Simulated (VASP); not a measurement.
MgBeS3: single point with PBE

The system is MgBeS3.

```
CELL_PARAMETERS angstrom
3.74870 0.00000 0.00000
-1.87435 3.24647 0.00000
0.00000 0.00000 7.45884
ATOMIC_POSITIONS crystal
Mg 0.66667 0.33333 0.20944
Be 0.33333 0.66667 0.64518
S 0.33333 0.66667 0.37899
S 0.00000 0.00000 0.01985
S 0.00000 0.00000 0.73654
```

* Program: VASP 6.6.1
* Task: single point
* Functional: PBE
* Potentials or basis: VASP PAW PBE potentials, release 64 (Mg, Be, S)
* Cutoff: 600 eV
* k mesh: 6 × 6 × 4
* Occupations: gaussian, width 0.1 eV
* Spin: no spin polarisation
* Dipole correction: no
* Further INCAR settings: ALGO = Normal; EDIFF = 1e-06; NBANDS = 19

```json
{
 "Pressure": "-0.3 GPa",
 "Largest force": "0.100 eV/Å",
 "Band gap on the k mesh": "1.47 eV"
}
```

Forces in eV/Å, atoms in the order of the input:
```
Mg   0.000  0.000 -0.025
Be   0.000  0.000 -0.036
S    0.000  0.000  0.017
S    0.000  0.000 -0.055
S    0.000  0.000  0.100
```

Stress tensor (GPa, compression positive):
```
-0.15  0.00  0.00
 0.00 -0.15  0.00
 0.00  0.00 -0.47
```

Levels at points of the mesh, in eV from the valence-band top:
| k point | band 7 | band 8 | band 9 | band 10 | band 11 | band 12 | band 13 | band 14 | band 15 | band 16 |
| --- | --- | --- | --- | --- | --- | --- | --- | --- | --- | --- |
| (0.00, 0.00, 0.00) | -3.04 | -0.52 | -0.52 | -0.45 | -0.45 | 2.09 | 2.89 | 4.69 | 4.69 | 5.17 |
| (0.50, 0.00, 0.00) | -3.92 | -2.78 | -1.83 | -1.27 | -1.00 | 1.77 | 2.80 | 4.63 | 5.13 | 6.35 |
| (0.00, 0.00, 0.50) | -2.18 | -0.94 | -0.94 | 0.00 | 0.00 | 1.47 | 2.30 | 4.49 | 4.49 | 5.12 |
| (0.50, 0.00, 0.50) | -3.87 | -2.88 | -2.58 | -1.86 | -0.29 | 2.36 | 2.79 | 4.88 | 5.21 | 5.90 |

Wall time 73 s on 1 thread of Intel(R) Xeon(R) Processor (Emerald Rapids), with other jobs on the host, peak memory 0.25 GiB.

A k mesh can miss the band edges.
